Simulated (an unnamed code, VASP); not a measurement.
## C in VASP and in the unnamed code

```
C
1.0
     2.66660    0.00000    0.00000
    -1.33330    2.30934    0.00000
     0.00000    0.00000   12.29180
C
12
Direct
  0.00000 0.00000 0.18686
  0.00000 0.00000 0.68686
  0.00000 0.00000 0.31314
  0.00000 0.00000 0.81314
  0.33333 0.66667 0.52077
  0.66667 0.33333 0.02077
  0.33333 0.66667 0.97923
  0.66667 0.33333 0.47923
  0.33333 0.66667 0.64506
  0.66667 0.33333 0.14506
  0.33333 0.66667 0.85494
  0.66667 0.33333 0.35494
```

Alike in both runs: task single point; functional LDA; k mesh 12 × 12 × 2; occupations gaussian, width 0.05 eV; no spin polarisation.

|  | VASP | unnamed code |
| --- | --- | --- |
| version | VASP 6.6.1 | unnamed code |
| potentials or method | VASP PAW LDA potentials, release 64 (C), cutoff 520 eV | scalar-relativistic, plane waves, PAW |
| valence electrons in the cell | 48 | 48 |

```tsv
	VASP	unnamed code	unnamed code less VASP
gap on the k mesh at the Fermi level (eV)	3.43	3.44	+0.011
least direct gap on the mesh (eV)	4.34	4.34	+0.003
rms of the force components (eV/Å)	0.055	0.051	-0.0049
```

LDA's correlation is that of Perdew and Zunger in VASP and of Perdew and Wang (1992) in the unnamed code. Atom by atom the forces differ by 0.012 eV/Å (rms over components).

Time and hardware:

- unnamed code: 10 s of wall time on 2 threads of an Arm Neoverse N1, started by `dft run input.yaml --threads 2 --pin off --max-ram 4096MiB --backend cpu --events-out ev --progress --plain --runs-dir out`.

Each time is that of a single run on a shared host, so it is rough. A run may also have computed things that aren't shown. The unnamed code was a development build. These times show the scale of the cost.
